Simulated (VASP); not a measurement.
A run of VASP 6.6.1 is set up as follows.

The input INCAR:

```
ALGO = Normal
EDIFF = 1E-6
ENCUT = 700
GGA = PE
GGA_COMPAT = False
ISIF = 2
ISMEAR = 0
LASPH = True
LCHARG = True
LELF = True
LREAL = False
LVHAR = True
LWAVE = False
NBANDS = 57
NELM = 120
PREC = Accurate
SIGMA = 0.1
```

The input KPOINTS:

```
k-points
0
Gamma
  6 6 4
```

Contents of POSCAR:

```
CrCo2
1.0
    3.4769298417      0.0000000000      0.0000000000
    0.0000000000      3.4769298417      0.0000000000
    0.0000000000      0.0000000000      5.5952283310
Cr Co
2 4
Direct
    0.0000000000      0.5000000000      0.6771919259
    0.5000000000      0.0000000000      0.3228080741
    0.0000000000      0.0000000000      0.0000000000
    0.5000000000      0.5000000000      0.0000000000
    0.0000000000      0.5000000000      0.2974635148
    0.5000000000      0.0000000000      0.7025364852
```

Potentials or basis: VASP PAW PBE potentials, release 64 (Cr_sv, Co_sv).

The run is started by

```console
$ cat potpaw_PBE.64/Cr_sv/POTCAR potpaw_PBE.64/Co_sv/POTCAR > POTCAR
$ mpirun -np 1 vasp_std > vasp.out
```

Q: What does it give for the band gap on the k mesh?

A: Zero (bands 48 and 49 overlap by 0.95 eV).

Q: Predict the largest force.

A: 0.032 eV/Å.

Q: What does it give for the pressure?

A: -1.0 GPa.

Forces in eV/Å, atoms in the order of the input:
```
Cr   0.000  0.000  0.032
Cr   0.000  0.000 -0.032
Co   0.000  0.000  0.000
Co   0.000  0.000  0.000
Co   0.000  0.000 -0.015
Co   0.000  0.000  0.015
```

Caveat: the run has no spin polarisation. Spin polarisation is off, so any magnetic state and its effect on volume and gap are missing.

The PBE single point behind this (6 atoms in its input) took 3.4 min of wall time on one MPI rank of Intel Xeon 6975P-C (Granite Rapids). The host was shared with other jobs.
